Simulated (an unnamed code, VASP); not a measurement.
**GaN: VASP beside the unnamed code**

```
Ga N
1.0
     2.69555    0.00000    0.00000
     0.00000    2.69555    0.00000
     0.00000    0.00000    2.69555
Ga N
1 1
Cartesian
  0.0000 0.0000 0.0000
  1.3478 1.3478 1.3478
```

Alike in both runs: task single point; functional PBE-based screened hybrid with a share of 0.2 of exact exchange and HFSCREEN = 0.5; k mesh 4 × 4 × 4; occupations fermi-dirac, width 0.02 eV; no spin polarisation.

|  | VASP | unnamed code |
| --- | --- | --- |
| version | VASP 6.6.1 | unnamed code |
| potentials or method | VASP PAW PBE potentials, release 64 (Ga_d, N) | plane waves |
| plane-wave cutoff (eV) | 520 | 420 |
| valence electrons in the cell | 18 | 18 |

|  | VASP | unnamed code | unnamed code less VASP |
| --- | --- | --- | --- |
| pressure (GPa) | 3.6 | 2.8 | -0.82 |

VASP's potentials were made for PBE, not for PBE-based screened hybrid. The unnamed code's warnings: filled band counts differ across k points, stress exchange threshold loose, stress scf threshold loose.

The k mesh is coarse, so the values compare programs but aren't converged.

Run times:

|  | VASP | unnamed code |
| --- | --- | --- |
| wall time | not given | 17 s |
| run on | 1 core | 4 threads |
| processor | Intel Xeon 8259CL | not recorded |
| launch command | `mpirun -np 1 vasp_std > vasp.out` | `dft run input.yaml --threads 4 --pin off --max-ram 3686MiB --backend cpu --events-out ev --progress --plain --runs-dir out` |

Each time is that of a single run on a host shared with other jobs, which can slow it. A time includes anything else that the run computed. The unnamed code was a development build.
